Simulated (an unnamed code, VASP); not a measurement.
ZrS in VASP and in the unnamed code

The input INCAR:

```
  ALGO = Normal
  EDIFF = 1E-6
  ENCUT = 520
  GGA = PS
  ISIF = 2
  ISMEAR = 0
  LASPH = T
  LCHARG = F
  LREAL = F
  LWAVE = F
  NBANDS = 16
  NELM = 80
  PREC = Accurate
  SIGMA = 0.15
```

Contents of KPOINTS:

```
k-points
0
Gamma
  16 16 16
```

The input POSCAR:

```
ZrS
1.0
    0.0000000000      2.5962935668      2.7642130512
    2.3896234321      0.0000000000      2.7642130512
    2.3896234321      2.5962935668      0.0000000000
Zr S
1 1
Direct
    0.0000000000      0.0000000000      0.0000000000
    0.5000000000      0.5000000000      0.5000000000
```

Input for the unnamed code:

```yaml
crystal:
  lattice:
    - [0.0, 2.5962935668, 2.7642130512]
    - [2.3896234321, 0.0, 2.7642130512]
    - [2.3896234321, 2.5962935668, 0.0]
  atoms:
    - { symbol: Zr, position: [0.0, 0.0, 0.0] }
    - { symbol: S, position: [0.5, 0.5, 0.5] }
basis:
  ecutwfc: 420
kpoints:
  mp_grid: { grid: [16, 16, 16] }
hamiltonian:
  xc: pbesol
  pseudopotentials: { kind: paw, paw: { folder: soft_1 } }
scf:
  occupations: { method: gaussian, width: 0.15 }
output:
  forces: true
  stress: true
  eigenvalues: true
```

Change from the starting cell: strain +e along x and -e along y -0.0400, strain +e along z and -e/2 along x and y +0.0700.

Alike in both runs: task single point; functional PBEsol; k mesh 16 × 16 × 16; occupations gaussian, width 0.15 eV; no spin polarisation.

```csv
,VASP,unnamed code
version,VASP 6.6.1,unnamed code
potentials or method,"VASP PAW PBE potentials, release 64 (Zr_sv, S)","scalar-relativistic, plane waves, PAW"
plane-wave cutoff (eV),520,420
valence electrons in the cell,18,18
```

VASP gave:

| Item | Value |
| --- | --- |
| gap on the k mesh at the Fermi level (eV) | none |
| pressure (GPa) | 7.7 |
| traceless stress, the component that is largest in VASP (GPa) | 29.47 |

Question: What did the unnamed code give for the same quantities?

Answer: gap on the k mesh at the Fermi level (eV): none; pressure (GPa): 7.5; traceless stress, the component that is largest in VASP (GPa): 29.33.

VASP's potentials were made for PBE, not for PBEsol, and the unnamed code warns of the same on its side. A gap of «none» marks a metal or a gap that the smearing closes.

Cost of the runs:

|  | VASP | unnamed code |
| --- | --- | --- |
| wall time | not given | 35 s |
| run on | 1 core | 1 thread |
| processor | Intel Xeon Platinum 8259CL (Skylake/Cascade Lake) | Arm Neoverse N1 |
| launch command | `mpirun -np 1 vasp_std > vasp.out` | `dft run input.yaml --threads 1 --pin off --max-ram 2048MiB --backend cpu --events-out ev --progress --plain --runs-dir out` |

Each run was timed once on a host shared with other jobs, which can slow it. A time includes anything else that the run computed. The unnamed code was a development build.
